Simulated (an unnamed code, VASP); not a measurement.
**K in VASP and in the unnamed code**

```xyz
4
Lattice="3.6129 0.0000 0.0000 -1.8065 3.1289 0.0000 0.0000 0.0000 11.7420" Properties=species:S:1:pos:R:3 pbc="T T T"
K     0.0000    0.0000    0.0000
K     0.0000    0.0000    5.8710
K     0.0000    2.0859    2.9355
K     1.8065    1.0430    8.8065
```

Change from the starting cell: volume scaled by 0.45, norm-conserving files.

Alike in both runs: task single point; functional PBE; k mesh 8 × 8 × 3; occupations fermi-dirac, width 0.1 eV; no spin polarisation.

```csv
,VASP,unnamed code
version,VASP 6.6.1,unnamed code
potentials or method,"VASP PAW PBE potentials, release 64 (K_sv)",scalar-relativistic
plane-wave cutoff (eV),520,850
valence electrons in the cell,36,36
```

|  | VASP | unnamed code | unnamed code less VASP |
| --- | --- | --- | --- |
| pressure (GPa) | 12.1 | 12.1 | 0.00 |

How long it took:

- unnamed code: 6.2 s of wall time on 1 thread of an Arm Neoverse V2, started by `dft run input.yaml --threads 1 --pin off --max-ram 3072MiB --backend cpu --events-out ev --progress --plain --runs-dir out`.

Each run was timed once on a shared host, so it is rough. A time includes anything else that the run computed. The unnamed code was a development build. These times show the scale of the cost.
